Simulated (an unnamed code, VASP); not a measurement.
Two plane-wave programs on AlIn7

```
Al In
1.0
     0.00000    4.83199    4.83199
     4.83199    0.00000    4.83199
     4.83199    4.83199    0.00000
Al In
1 7
Direct
  0.50000 0.50000 0.50000
  0.29141 0.70859 0.70859
  0.70859 0.29141 0.29141
  0.70859 0.29141 0.70859
  0.29141 0.70859 0.29141
  0.70859 0.70859 0.29141
  0.29141 0.29141 0.70859
  0.00000 0.00000 0.00000
```

Alike in both runs: task relaxation of cell and atoms; functional PBE; k mesh 3 × 3 × 3; occupations gaussian, width 0.2 eV; no spin polarisation.

```csv
,VASP,unnamed code
version,VASP 6.6.1,unnamed code
potentials or method,"VASP PAW PBE potentials, release 64 (Al, In_d), cutoff 600 eV","scalar-relativistic, plane waves, PAW"
valence electrons in the cell,94,94
```

The unnamed code gave:

- gap on the k mesh at the Fermi level, each at its own relaxed structure (eV): none
- relaxed volume (Å³/atom): 43.22
- relaxed cell length with the largest relative difference (Å): 7.878

Problem. Estimate VASP's values.

Solution. gap on the k mesh at the Fermi level, each at its own relaxed structure (eV): none; relaxed volume (Å³/atom): 44.26; relaxed cell length with the largest relative difference (Å): 7.941.

A gap of «none» marks a metal or a gap that the smearing closes.

The k mesh is coarse, so the values compare programs but aren't converged. Noted on VASP's run: the volume moved by over 15 %.

Cost of the runs:

- unnamed code: 110 s of wall time on 1 thread of an AMD EPYC (Zen 3), started by `dft run input.yaml --threads 1 --pin off --max-ram 2560MiB --backend cpu --events-out ev --progress --plain --runs-dir out`.

Each time is that of a single run on a host shared with other jobs, which can slow it. The unnamed code's time covers its whole relaxation, of 9 steps. The unnamed code was a development build.
